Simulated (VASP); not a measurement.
# InP (F-43m) in VASP: further runs

Runs on InP. Level: LDA. Tasks: relaxation of cell and atoms, single point.

All numbers are computed with VASP 6.6.1; they aren't measurements. Logs are shortened: lines on timing, memory, paths and dates and some standing lists are left out, and cuts for length are marked.

## (1) The cell of the first run

It takes space group F-43m (No. 216, cubic). The conventional cell has a = 5.827 Å, b = 5.827 Å, c = 5.827 Å, α = 90.00°, β = 90.00°, γ = 90.00°. In (site symmetry -43m) has 4 P at 2.52 Å within 3.3 Å. P (site symmetry -43m) has 4 In at 2.52 Å within 3.3 Å.

## (2) Relaxation of cell and atoms, LDA, target pressure 7 GPa, at which the enthalpy is minimised

Input file INCAR:

```
SYSTEM = InP
PREC = Accurate
ENCUT = 500
EDIFF = 1E-7
ISMEAR = 0
SIGMA = 0.01
LREAL = .FALSE.
LASPH = .TRUE.
NELM = 120
ALGO = Normal
ISIF = 3
LWAVE = .FALSE.
LCHARG = .FALSE.
GGA = CA
IBRION = 2
NSW = 80
EDIFFG = -0.001
PSTRESS = 70.0
GGA_COMPAT = .FALSE.
NELMIN = 4
```

Input file KPOINTS:

```
Automatic mesh
0
G
  10 10 10
  0 0 0
```

Input file POSCAR:

```
InP
1.0
    0.0000000000      2.9135471651      2.9135471651
    2.9135471651      0.0000000000      2.9135471651
    2.9135471651      2.9135471651      0.0000000000
In P
1 1
Direct
    0.0000000000      0.0000000000      0.0000000000
    0.7500000000      0.7500000000      0.7500000000
```

Potentials or basis: VASP PAW LDA potentials, release 64 (In_d, P).

Command:

```
$ cat potpaw_LDA.64/In_d/POTCAR potpaw_LDA.64/P/POTCAR > POTCAR
$ mpirun -np 1 vasp_std > vasp.out
```

OUTCAR:

```text
SYSTEM = InP
   PREC = Accurate
   ENCUT = 500
   EDIFF = 1E-7
   ISMEAR = 0
   LREAL = .FALSE.
   LASPH = .TRUE.
   NELM = 120
   ISIF = 3
   GGA = CA
   IBRION = 2
   NSW = 80
   EDIFFG = -0.001
   PSTRESS = 70.0
   NELMIN = 4

 ion  position               nearest neighbor table
   1  0.000  0.000  0.000-   2 2.52   2 2.52   2 2.52   2 2.52
   2  0.750  0.750  0.750-   1 2.52   1 2.52   1 2.52   1 2.52

  LATTYP: Found a face centered cubic cell.
 ALAT       =     5.8270943302

  Lattice vectors:

 A1 = (   0.0000000000,   2.9135471651,   2.9135471651)
 A2 = (   2.9135471651,   0.0000000000,   2.9135471651)
 A3 = (   2.9135471651,   2.9135471651,   0.0000000000)

Analysis of symmetry for initial positions (statically):
=====================================================================
 Subroutine PRICEL returns:
 Original cell was already a primitive cell.

 Routine SETGRP: Setting up the symmetry group for a
 face centered cubic supercell.

 Subroutine GETGRP returns: Found 24 space group operations
 (whereof 24 operations were pure point group operations)
 out of a pool of 48 trial point group operations.

The static configuration has the point symmetry T_d .

Analysis of symmetry for dynamics (positions and initial velocities):
=====================================================================
 Subroutine PRICEL returns:
 Original cell was already a primitive cell.

 Routine SETGRP: Setting up the symmetry group for a
 face centered cubic supercell.

 Subroutine GETGRP returns: Found 24 space group operations
 (whereof 24 operations were pure point group operations)
 out of a pool of 48 trial point group operations.

The dynamic configuration has the point symmetry T_d .

 Subroutine INISYM returns: Found 24 space group operations
 (whereof 24 operations are pure point group operations),
 and found     1 'primitive' translations

----------------------------------------------------------------------------------------

                                     Primitive cell

  volume of cell :      49.4648

  direct lattice vectors                    reciprocal lattice vectors
     0.000000000  2.913547165  2.913547165    -0.171612118  0.171612118  0.171612118
     2.913547165  0.000000000  2.913547165     0.171612118 -0.171612118  0.171612118
     2.913547165  2.913547165  0.000000000     0.171612118  0.171612118 -0.171612118

  length of vectors
     4.120377915  4.120377915  4.120377915     0.297240908  0.297240908  0.297240908

  position of ions in fractional coordinates (direct lattice)
     0.000000000  0.000000000  0.000000000
     0.750000000  0.750000000  0.750000000

  ion indices of the primitive-cell ions
   primitive index   ion index
                 1           1
                 2           2

----------------------------------------------------------------------------------------

 KPOINTS: Automatic mesh

Automatic generation of k-mesh.
 Grid dimensions read from file:
 generate k-points for:   10   10   10

 Generating k-lattice:

  Cartesian coordinates                     Fractional coordinates (reciprocal lattice)
    -0.017161212  0.017161212  0.017161212     0.100000000  0.000000000  0.000000000
     0.017161212 -0.017161212  0.017161212     0.000000000  0.100000000  0.000000000
     0.017161212  0.017161212 -0.017161212     0.000000000  0.000000000  0.100000000

  Length of vectors
     0.029724091  0.029724091  0.029724091

  Shift w.r.t. Gamma in fractional coordinates (k-lattice)
     0.000000000  0.000000000  0.000000000

 Subroutine IBZKPT returns following result:
 ===========================================

 Found     47 irreducible k-points:

 Following reciprocal coordinates:
            Coordinates               Weight
  0.000000  0.000000  0.000000      1.000000
  0.100000  0.000000  0.000000      8.000000
  0.200000  0.000000  0.000000      8.000000
  0.300000  0.000000  0.000000      8.000000
  0.400000  0.000000  0.000000      8.000000
  0.500000  0.000000  0.000000      4.000000
[... 16 lines left out ...]
  0.300000  0.300000  0.000000      6.000000
  0.400000  0.300000  0.000000     24.000000
 [... further k-points ...]
   k-points           NKPTS =     47   k-points in BZ     NKDIM =     47   number of bands    NBANDS=     13
   number of dos      NEDOS =    301   number of ions     NIONS =      2
   total plane-waves  NPLWV =  27000
   dimension x,y,z NGX =    30 NGY =   30 NGZ =   30
   dimension x,y,z NGXF=    60 NGYF=   60 NGZF=   60
   ions per type =               1   1
   NGX,Y,Z   is equivalent  to a cutoff of  12.10, 12.10, 12.10 a.u.
   NGXF,Y,Z  is equivalent  to a cutoff of  24.21, 24.21, 24.21 a.u.
 SYSTEM =  InP
   PREC   = accura    normal or accurate (medium, high low for compatibility)
   ISTART =      0    job   : 0-new  1-cont  2-samecut
   ICHARG =      2    charge: 1-file 2-atom 10-const
   ISPIN  =      1    spin polarized calculation?
   LNONCOLLINEAR =      F non collinear calculations
   LSORBIT =      F    spin-orbit coupling
   LASPH  =      T    aspherical Exc in radial PAW
   ENCUT  =  500.0 eV  36.75 Ry    6.06 a.u.   7.51  7.51  7.51*2*pi/ulx,y,z
   NELM   =    120;   NELMIN=  4; NELMDL= -5     # of ELM steps
   EDIFF  = 0.1E-06   stopping-criterion for ELM
   LREAL  =      F    real-space projection
   EDIFFG = -.1E-02   stopping-criterion for IOM
   NSW    =     80    number of steps for IOM
   IBRION =      2    ionic relax: 0-MD 1-quasi-New 2-CG
   NFREE  =      1    steps in history (QN), initial steepest desc. (CG)
   ISIF   =      3    stress and relaxation
   ISYM   =      2    0-nonsym 1-usesym 2-fastsym
   POTIM  = 0.5000    time-step for ionic-motion
   TEBEG  =    0.0;   TEEND  =   0.0 temperature during run
   PSTRESS=   70.0 pullay stress
   NELECT =      18.0000    total number of electrons
   NUPDOWN=      -1.0000    fix difference up-down
   EMIN   =  10.00;   EMAX   =-10.00  energy-range for DOS
   EFERMI =   0.00;   METHOD = LEGACY
   ISMEAR =     0;   SIGMA  =   0.01  broadening in eV -4-tet -1-fermi 0-gaus
   EFERMI_NEDOS =   21; number of points for ismear=-14 and -15
   IALGO  =     38    algorithm
   IMIX   =      4    mixing-type and parameters
     AMIX     =   0.40;   BMIX     =  1.00
     AMIX_MAG =   1.60;   BMIX_MAG =  1.00
  volume/ion in A,a.u.               =      24.73       166.90
  Fermi-wavevector in a.u.,A,eV,Ry     =   1.168782  2.208678 18.586266  1.366052
  Thomas-Fermi vector in A             =   2.305264
   LORBIT       =      0    0 simple, 1 ext, 2 COOP (PROOUT), +10 PAW based schemes
   GGA     = CA    functional components
   LHFCALC =     F    Hartree Fock is set to
   AEXX    =    0.0000 exact exchange contribution
   IVDW    =     0    specifies the selected vdW correction
   LEPSILON=     F    determine dielectric tensor
   LRPA    =     F    only Hartree local field effects (RPA)
 conjugate gradient relaxation of ions
 non-spin polarized calculation
 Gauss-broadening in eV      SIGMA  =   0.01
  energy-cutoff  :      500.00
  volume of cell :       49.46
 maximum number of plane-waves:      1279
   NGX = 15   NGY = 15   NGZ = 15

--------------------------------------- Ionic step        1  -------------------------------------------

 number of electron      18.0000011 magnetization

 Free energy of the ion-electron system (eV)
  ---------------------------------------------------
  ext. energy  EPLUGINS =         0.00000000
  ---------------------------------------------------
  free energy    TOTEN  =        -9.67415718 eV

  energy without entropy =       -9.67415718  energy(sigma->0) =       -9.67415718

 E-fermi :   5.3202     XC(G=0):  -9.6862

 val. band max:        5.2021057348   @ k =   0.0000   0.0000   0.0000
 cond. band min:       5.8074877683   @ k =   0.0000   0.0000   0.0000
 fundamental gap:      0.6053820335
 Fermi energy:         5.3201760757

 k-point     1 :       0.0000    0.0000    0.0000
  band No.  band energies     occupation
      1      -9.0213      2.00000
      2      -9.0213      2.00000
      3      -9.0213      2.00000
      4      -8.8574      2.00000
      5      -8.8574      2.00000
      6      -6.4643      2.00000
      7       5.2021      2.00000
      8       5.2021      2.00000
      9       5.2021      2.00000
     10       5.8075      0.00000
     11       9.1654      0.00000
     12       9.1654      0.00000
     13       9.1654      0.00000
[... 353 lines left out ...]
 k-point    24 :       0.4000    0.3000    0.0000
  band No.  band energies     occupation
      1      -9.1798      2.00000
      2      -8.9392      2.00000
      3      -8.9355      2.00000
      4      -8.8965      2.00000
      5      -8.8286      2.00000
      6      -4.7225      2.00000
      7       0.3388      2.00000
      8       2.9129      2.00000
      9       3.1957      2.00000
     10       7.2845      0.00000
     11       8.1277      0.00000
     12      11.9725      0.00000
     13      12.6514      0.00000

 [... further k-points ...]

------------------------ aborting loop because EDIFF is reached ----------------------------------------

  FORCE on cell =-STRESS in cart. coord.  units (eV):
  Direction    XX          YY          ZZ          XY          YZ          ZX
  --------------------------------------------------------------------------------------
  -------------------------------------------------------------------------------------
  Total        0.0029478      0.0029478      0.0029478      0.0000000     -0.0000000      0.0000000
  in kB        0.0954794      0.0954794      0.0954794      0.0000000     -0.0000000      0.0000000
  external PRESSURE =     -69.9045206 kB  Pullay stress =      70.0000000 kB
[... 175 lines left out ...]
  enthalpy is  TOTEN    =        -7.6030830581 eV   P V=        1.9932125662

--------------------------------------- Ionic step        6  -------------------------------------------

 number of electron      17.9999991 magnetization

 Free energy of the ion-electron system (eV)
  ---------------------------------------------------
  ext. energy  EPLUGINS =         0.00000000
  ---------------------------------------------------
  free energy    TOTEN  =        -9.59569741 eV

  energy without entropy =       -9.59569741  energy(sigma->0) =       -9.59569741

 E-fermi :   6.2316     XC(G=0): -10.0427

 val. band max:        6.1645085045   @ k =   0.0000   0.0000   0.0000
 cond. band min:       7.2040731674   @ k =   0.0000   0.0000   0.0000
 fundamental gap:      1.0395646629
 Fermi energy:         6.2315718540

 k-point     1 :       0.0000    0.0000    0.0000
  band No.  band energies     occupation
      1      -8.2754      2.00000
      2      -8.2754      2.00000
      3      -8.2754      2.00000
      4      -8.0640      2.00000
      5      -8.0640      2.00000
      6      -6.1095      2.00000
      7       6.1645      2.00000
      8       6.1645      2.00000
      9       6.1645      2.00000
     10       7.2041      0.00000
     11      10.1051      0.00000
     12      10.1051      0.00000
     13      10.1051      0.00000
[... 353 lines left out ...]
 k-point    24 :       0.4000    0.3000    0.0000
  band No.  band energies     occupation
      1      -8.4835      2.00000
      2      -8.1682      2.00000
      3      -8.1628      2.00000
      4      -8.1188      2.00000
      5      -8.0261      2.00000
      6      -4.1279      2.00000
      7       1.0888      2.00000
      8       3.5897      2.00000
      9       3.9040      2.00000
     10       8.1488      0.00000
     11       9.1437      0.00000
     12      13.2130      0.00000
     13      13.8638      0.00000

 [... further k-points ...]

------------------------ aborting loop because EDIFF is reached ----------------------------------------

  FORCE on cell =-STRESS in cart. coord.  units (eV):
  Direction    XX          YY          ZZ          XY          YZ          ZX
  --------------------------------------------------------------------------------------
  -------------------------------------------------------------------------------------
  Total        1.9933642      1.9933642      1.9933642     -0.0000000      0.0000000     -0.0000000
  in kB       70.0263939     70.0263939     70.0263939     -0.0000000      0.0000000     -0.0000000
  external PRESSURE =       0.0263939 kB  Pullay stress =      70.0000000 kB
[... 17 lines left out ...]
  FREE ENERGIE OF THE ION-ELECTRON SYSTEM (eV)
  ---------------------------------------------------
  free  energy   TOTEN  =        -9.5956974144 eV

  energy  without entropy=       -9.5956974144  energy(sigma->0) =       -9.59569741

  enthalpy is  TOTEN    =        -7.6030845890 eV   P V=        1.9926128254

 reached required accuracy - stopping structural energy minimisation
```

Run time: 2.2 min. Hardware: 1 thread of Intel Xeon 8481C, shared host; peak memory 0.18 GiB.

Results:

- Free energy: -9.5957 eV
- Relaxed volume: 22.80 Å³/atom
- Relaxed cell: a = 4.010 Å, b = 4.010 Å, c = 4.010 Å, α = 60.00°, β = 60.00°, γ = 60.00°
- Space group after relaxing (to 0.1 Å): F-43m (No. 216)
- Energy change on relaxing (the run minimises the enthalpy): +39.2 meV/atom
- Ionic steps: 6
- Pressure after relaxing: 7.0 GPa
- Band gap on the k mesh: 1.04 eV

The path:
```
step  energy change (eV)  largest force (eV/Å)  pressure (GPa)  volume (Å³)
   1              0.0000                0.0000            0.01        49.46
   2              0.3263                0.0000           16.50        42.13
   3              0.0762                0.0000            6.86        45.66
   4              0.0794                0.0000            7.04        45.59
   5              0.0779                0.0000            6.97        45.62
   6              0.0785                0.0000            7.00        45.61
```

Final structure:
```cif
data_structure
_symmetry_space_group_name_H-M 'P 1'
_symmetry_Int_Tables_number 1
_cell_length_a 4.0104
_cell_length_b 4.0104
_cell_length_c 4.0104
_cell_angle_alpha 60.000
_cell_angle_beta 60.000
_cell_angle_gamma 60.000
_cell_volume 45.61
loop_
_atom_site_label
_atom_site_type_symbol
_atom_site_fract_x
_atom_site_fract_y
_atom_site_fract_z
_atom_site_occupancy
In1 In 0.00000 0.00000 0.00000 1
P1 P 0.75000 0.75000 0.75000 1
```

Caveat: the cell is relaxed towards a set pressure, so the run minimises the enthalpy, not the energy; spin-orbit coupling is left out, which moves the levels of the heavy elements.

## (3) Single point, LDA

This run uses another cell than the first one, of 21.80 Å³/atom.

Input file INCAR:

```
ALGO = Normal ; EDIFF = 1E-6
ENCUT = 500 ; GGA = CA
GGA_COMPAT = F ; ISIF = 2
ISMEAR = 0 ; LASPH = T
LCHARG = F ; LREAL = F
LWAVE = F ; NBANDS = 16
NELM = 120 ; PREC = Accurate
SIGMA = 0.01
```

Input file KPOINTS:

```
k-points
0
Gamma
  10 10 10
```

Input file POSCAR:

```
InP
1.0
    0.0000000000      2.7933714278      2.7933714278
    2.7933714278      0.0000000000      2.7933714278
    2.7933714278      2.7933714278      0.0000000000
In P
1 1
Direct
    0.0000000000      0.0000000000      0.0000000000
    0.7500000000      0.7500000000      0.7500000000
```

Potentials or basis: VASP PAW LDA potentials, release 64 (In_d, P).

Command:

```
$ cat potpaw_LDA.64/In_d/POTCAR potpaw_LDA.64/P/POTCAR > POTCAR
$ mpirun -np 1 vasp_std > vasp.out
```

Run time: 48 s. Hardware: 1 thread of Intel Xeon 8481C, shared host; peak memory 0.16 GiB.

Results (log left out):

```
Free energy            : -9.4752 eV
Pressure               : 12.0 GPa
Band gap on the k mesh : 1.27 eV
```

Levels at points of the mesh, in eV from the valence-band top:
| k point | band 6 | band 7 | band 8 | band 9 | band 10 | band 11 | band 12 | band 13 |
| --- | --- | --- | --- | --- | --- | --- | --- | --- |
| (0.00, 0.00, 0.00) | -12.64 | 0.00 | 0.00 | 0.00 | 1.27 | 3.91 | 3.91 | 3.91 |
| (0.50, 0.00, 0.00) | -10.36 | -6.69 | -1.23 | -1.23 | 1.66 | 4.68 | 4.68 | 7.09 |
| (0.50, 0.50, 0.00) | -9.52 | -6.55 | -2.90 | -2.90 | 1.33 | 2.05 | 9.95 | 10.39 |

Caveat: the cell stands under pressure; spin-orbit coupling is left out, which moves the levels of the heavy elements. A k mesh can miss the band edges.
